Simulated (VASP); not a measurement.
Runs of VASP 6.6.1 on CoOs2. The structure is that of space group P6/mmm (No. 191), or close to it. The cells are those of the table. 

| task | cell | k mesh | cutoff (eV) | gap on the mesh (eV) | pressure (GPa) | relaxed volume (Å³/atom) |
| --- | --- | --- | --- | --- | --- | --- |
| single point | a = 4.235, b = 4.235, c = 2.678 Å, angles 90.0, 90.0, 120.0°, 3 atoms | 6 × 6 × 6 | 520 | none | -0.4 | - |
| relaxation of cell and atoms | relaxed from a = 3.325, b = 3.325, c = 3.590 Å, angles 90.0, 90.0, 120.0°, 3 atoms | 6 × 6 × 6 | 600 | none | 0.0 | 13.85 |
| relaxation of cell and atoms | relaxed from a = 4.235, b = 4.235, c = 2.678 Å, angles 90.0, 90.0, 120.0°, 3 atoms | 12 × 12 × 18 | 600 | none | 0.0 | 13.81 |
| single point | a = 4.248, b = 4.248, c = 2.654 Å, angles 90.0, 90.0, 120.0°, 3 atoms | 12 × 12 × 18 | 520 | none | (a) | - |

Alike in all rows: level PBE; potentials or basis VASP PAW PBE potentials, release 64 (Co, Os); no spin polarisation; smearing gaussian 0.1 eV.

Problem. Estimate the missing entries.

Solution. (a) -0.5.

Caveats: some runs use coarse meshes; spin-orbit coupling is left out, which moves the levels of the heavy elements; the run has no spin polarisation; the volume moved by over 15 % at a fixed basis, so the end points are rough (at least some runs).

A k mesh can miss the band edges, and the runs leave out spin-orbit coupling on Os.

A gap of «none» marks levels without a gap at the run's occupations.

Wall times with 3 atoms in the input: PBE single point (2 runs), 27 s to 2.5 min each; PBE cell relaxation (2 runs), 10 to 25 min each. They ran on one MPI rank of AMD EPYC 7R13 (Zen 3). Launch command: `mpirun -np 1 vasp_std > vasp.out`. Each time covers all that its run computed. The hosts were shared with other jobs.
